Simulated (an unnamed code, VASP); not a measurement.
SiO2 in VASP and in the unnamed code

Contents of INCAR:

```
ALGO = Normal
EDIFF = 1E-6
ENCUT = 600
GGA = PE
GGA_COMPAT = F
ISIF = 2
ISMEAR = 0
LASPH = T
LCHARG = F
LREAL = F
LWAVE = F
NBANDS = 34
NELM = 120
PREC = Accurate
SIGMA = 0.05
```

The input KPOINTS:

```
k-points
0
Gamma
  6 6 6
```

The input POSCAR:

```
SiO2
1.0
    5.2357027930      0.0000000000      0.0000000000
   -2.6178513965      4.5342516255      0.0000000000
    0.0000000000      0.0000000000      5.4739272701
Si O
3 6
Direct
    0.4766091231      0.0000000000      0.3333333333
    0.0000000000      0.4766091231      0.6666666667
    0.5233908769      0.5233908769      0.0000000000
    0.4145274489      0.2557006051      0.2053852410
    0.7442993949      0.1588268438      0.5387185743
    0.8411731562      0.5854725511      0.8720519076
    0.2557006051      0.4145274489      0.7946147590
    0.1588268438      0.7442993949      0.4612814257
    0.5854725511      0.8411731562      0.1279480924
```

Input for the unnamed code:

```yaml
crystal:
  lattice:
    - [5.235702793, 0.0, 0.0]
    - [-2.6178513965, 4.5342516255, 0.0]
    - [0.0, 0.0, 5.4739272701]
  atoms:
    - { symbol: Si, position: [0.4766091231, 0.0, 0.3333333333] }
    - { symbol: Si, position: [0.0, 0.4766091231, 0.6666666667] }
    - { symbol: Si, position: [0.5233908769, 0.5233908769, 0.0] }
    - { symbol: O, position: [0.4145274489, 0.2557006051, 0.205385241] }
    - { symbol: O, position: [0.7442993949, 0.1588268438, 0.5387185743] }
    - { symbol: O, position: [0.8411731562, 0.5854725511, 0.8720519076] }
    - { symbol: O, position: [0.2557006051, 0.4145274489, 0.794614759] }
    - { symbol: O, position: [0.1588268438, 0.7442993949, 0.4612814257] }
    - { symbol: O, position: [0.5854725511, 0.8411731562, 0.1279480924] }
basis:
  ecutwfc: 520.0
kpoints:
  mp_grid: { grid: [6, 6, 6] }
hamiltonian:
  xc: pbe
  pseudopotentials: { kind: paw, paw: { folder: soft_1 } }
scf:
  occupations: { method: gaussian, width: 0.05 }
  convergence: { dr2_threshold: 1.0e-11 }
  n_extra_bands: 8
output:
  forces: true
  eigenvalues: true
  stress: true
```

Alike in both runs: task single point; functional PBE; k mesh 6 × 6 × 6; occupations gaussian, width 0.05 eV; no spin polarisation.

|  | VASP | unnamed code |
| --- | --- | --- |
| version | VASP 6.6.1 | unnamed code |
| potentials or method | VASP PAW PBE potentials, release 64 (Si, O) | scalar-relativistic, plane waves, PAW |
| plane-wave cutoff (eV) | 600 | 520 |
| valence electrons in the cell | 48 | 48 |

The unnamed code gave:

```
gap on the k mesh at the Fermi level (eV)                     : 5.01
pressure (GPa)                                                : -11.8
traceless stress, the component that is largest in VASP (GPa) : 3.40
rms of the force components (eV/Å)                            : 0.405
```

Task: Which values does VASP return?

Result: gap on the k mesh at the Fermi level (eV): 4.99; pressure (GPa): -11.9; traceless stress, the component that is largest in VASP (GPa): 3.43; rms of the force components (eV/Å): 0.413.

Atom by atom the forces differ by 0.010 eV/Å (rms over components).

Time and hardware:

- unnamed code: 3.1 s of wall time on 2 threads of an AMD EPYC 9R45 (Zen 5), started by `dft run input.yaml --threads 2 --pin off --max-ram 4096MiB --backend cpu --events-out ev --progress --plain --runs-dir out`.

Each time is that of a single run on a host shared with other jobs, which can slow it. A run may also have computed things that aren't shown. The unnamed code was a development build. These times show the scale of the cost.
